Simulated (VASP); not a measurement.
Input of a VASP 6.6.1 run:

File INCAR:

```
SYSTEM = Cs9Cl8
PREC = Accurate
ENCUT = 400
EDIFF = 1E-6
ISMEAR = 0
SIGMA = 0.02
LREAL = .FALSE.
LASPH = .TRUE.
NELM = 200
ALGO = Normal
ISIF = 2
LWAVE = .FALSE.
LCHARG = .FALSE.
ISPIN = 2
MAGMOM = -0.02 0 0 -0.02 -0.06 0 0 -0.07 -0.07 0 -0.01 0 -0.01 0 0 -0.01 -0.01
LORBIT = 11
GGA = PE
NBANDS = 86
GGA_COMPAT = .FALSE.
```

KPOINTS

```
regular mesh
0
G
  2 2 2
  0 0 0
```

The input POSCAR:

```
Cs9Cl8
1.0
   -8.4058578263      0.0000000000      0.0000000000
   -4.2029289131      8.4058578263      0.0000000000
   -4.2029289131      0.0000000000     -8.4058578263
Cs Cl
9 8
Direct
   -0.0786003063      0.0000916028      0.1525586117
    0.7496207562      0.4920813658      0.0016649104
   -0.0030255092      0.4931877371      0.5028900188
    0.4699839186     -0.0002463758     -0.0296242222
    0.7360942366     -0.0002591050      0.5561941561
    0.2418221367      0.5076795359      0.0016577725
    0.4903189639      0.5065442562      0.5029088152
    0.3562818408      0.0001069492      0.3738916438
    0.0872935297     -0.0003367889      0.7605690141
    0.4867571620      0.2877889503      0.2488098232
    0.2643971675      0.7409743454      0.2562804469
    0.5153749432      0.7372028088      0.7398222916
    0.0053934412      0.2590832542      0.2561937216
    0.2527714653      0.2622666295      0.7397617386
    0.7745060212      0.7123240868      0.2488143439
   -0.0249577740      0.7184910957      0.7593898365
    0.6938213946      0.2809722754      0.7594317120
```

Potentials or basis: VASP PAW PBE potentials, release 64 (Cs_sv, Cl).

Launch:

```bash
$ cat potpaw_PBE.64/Cs_sv/POTCAR potpaw_PBE.64/Cl/POTCAR > POTCAR
$ mpirun -np 1 vasp_std > vasp.out
```

**Question.** Predict the site moments.

**Answer.** Cs -0.04, -0.00, -0.02 (each value once); Cl -0.00 μB.

**Question.** What does it give for the largest force?

**Answer.** 0.091 eV/Å.

**Question.** Predict the net moment.

**Answer.** -0.75 μB per cell.

**Question.** Predict the pressure.

**Answer.** 3.3 GPa.

Forces in eV/Å, atoms in the order of the input:
```
Cs   0.070  0.000 -0.009
Cs  -0.002 -0.006  0.002
Cs   0.009 -0.001  0.005
Cs   0.079  0.000 -0.028
Cs  -0.088  0.000 -0.022
Cs  -0.002  0.006  0.002
Cs   0.009  0.002  0.005
Cs  -0.048  0.000 -0.019
Cs   0.011 -0.001 -0.012
Cl   0.014  0.054  0.011
Cl  -0.002  0.022 -0.002
Cl  -0.008 -0.006  0.037
Cl  -0.002 -0.022 -0.002
Cl  -0.008  0.006  0.037
Cl   0.014 -0.054  0.011
Cl  -0.024 -0.005 -0.009
Cl  -0.023  0.006 -0.009
```

Caveat: the k points lie up to 0.46 Å⁻¹ apart; a moment this small can come from the mesh or the smearing.

Cost: the PBE single point behind this (17 atoms in its input) took 23 min on one MPI rank of virtual AMD Turin. The host was shared with other jobs.
